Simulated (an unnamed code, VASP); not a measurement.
**Se in VASP and in the unnamed code**

```xyz
8
Lattice="3.0637 1.7688 6.4017 -3.0637 1.7688 6.4017 0.0000 -3.5377 6.4017" Properties=species:S:1:pos:R:3 pbc="T T T"
Se    0.0000    0.0000    0.0000
Se    0.0000    0.0000    9.6025
Se    0.7304    1.2650   14.4037
Se   -1.4608    0.0000   14.4037
Se    0.7304   -1.2650   14.4037
Se   -0.7304   -1.2650    4.8012
Se    1.4608    0.0000    4.8012
Se   -0.7304    1.2650    4.8012
```

Alike in both runs: task relaxation of cell and atoms; functional PBE; k mesh 6 × 6 × 6; occupations gaussian, width 0.1 eV; no spin polarisation.

```csv
,VASP,unnamed code
version,VASP 6.6.1,unnamed code
potentials or method,"VASP PAW PBE potentials, release 64 (Se)","scalar-relativistic, plane waves, PAW"
plane-wave cutoff (eV),600,420
valence electrons in the cell,48,128
```

|  | VASP | unnamed code | unnamed code less VASP |
| --- | --- | --- | --- |
| gap on the k mesh at the Fermi level, each at its own relaxed structure (eV) | none | none | - |
| relaxed volume (Å³/atom) | 26.18 | 26.19 | +0.014 |
| relaxed length of the cell vector where the two differ most in proportion (Å) | 7.384 | 7.406 | +0.0225 |

A gap of «none» marks a metal or a gap that the smearing closes. VASP's potentials hold 48 valence electrons a cell and the unnamed code's 128, so a difference there can come from the potentials and not from the codes.

How long it took:

- unnamed code: 232 s of wall time on 1 thread of an Arm Neoverse V1, started by `dft run input.yaml --threads 1 --pin off --max-ram 2560MiB --backend cpu --events-out ev --progress --plain --runs-dir out`.

Each run was timed once on a shared host, so it is rough. The unnamed code's time covers its whole relaxation, of 6 steps. The unnamed code was a development build.
